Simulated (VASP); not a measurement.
A run of VASP 6.6.1 is set up as follows.

File INCAR:

```
SYSTEM = GaN
PREC = Accurate
ENCUT = 520
EDIFF = 1E-6
ISMEAR = 0
SIGMA = 0.02
LREAL = .False.
LASPH = .True.
NELM = 120
ALGO = Normal
ISIF = 2
LWAVE = .False.
LCHARG = .False.
LDIPOL = .True.
IDIPOL = 3
DIPOL = 0.5 0.5 0.500
NBANDS = 16
GGA_COMPAT = .False.
NELMDL = -8
```

Contents of KPOINTS:

```
Automatic mesh
0
Gamma
  12 12 1
  0 0 0
```

The input POSCAR:

```
GaN
1.0
    3.0390000000      0.0000000000      0.0000000000
   -1.5195000000      2.6318512021      0.0000000000
    0.0000000000      0.0000000000     28.0000000000
Ga N
1 1
Direct
    0.3333333333      0.6666666667      0.5178571429
    0.6666666667      0.3333333333      0.4821428571
```

Potentials or basis: VASP PAW LDA potentials, release 64 (Ga_d, N).

The run is started by

```bash
$ cat potpaw_LDA.64/Ga_d/POTCAR potpaw_LDA.64/N/POTCAR > POTCAR
$ mpirun -np 1 vasp_std > vasp.out
```

**Question.** What does it give for the largest force?

**Answer.** 4.999 eV/Å.

**Question.** Estimate the band gap on the k mesh.

**Answer.** Zero (bands 9 and 10 overlap by 0.24 eV).

Forces on the atoms (eV/Å):
```
Ga   0.000  0.000 -4.999
N    0.000  0.000  4.999
```

Cost: the LDA single point behind this (2 atoms in its input) took 96 s on one MPI rank of Intel Xeon 8481C. The host was shared with other jobs, which can slow a run.
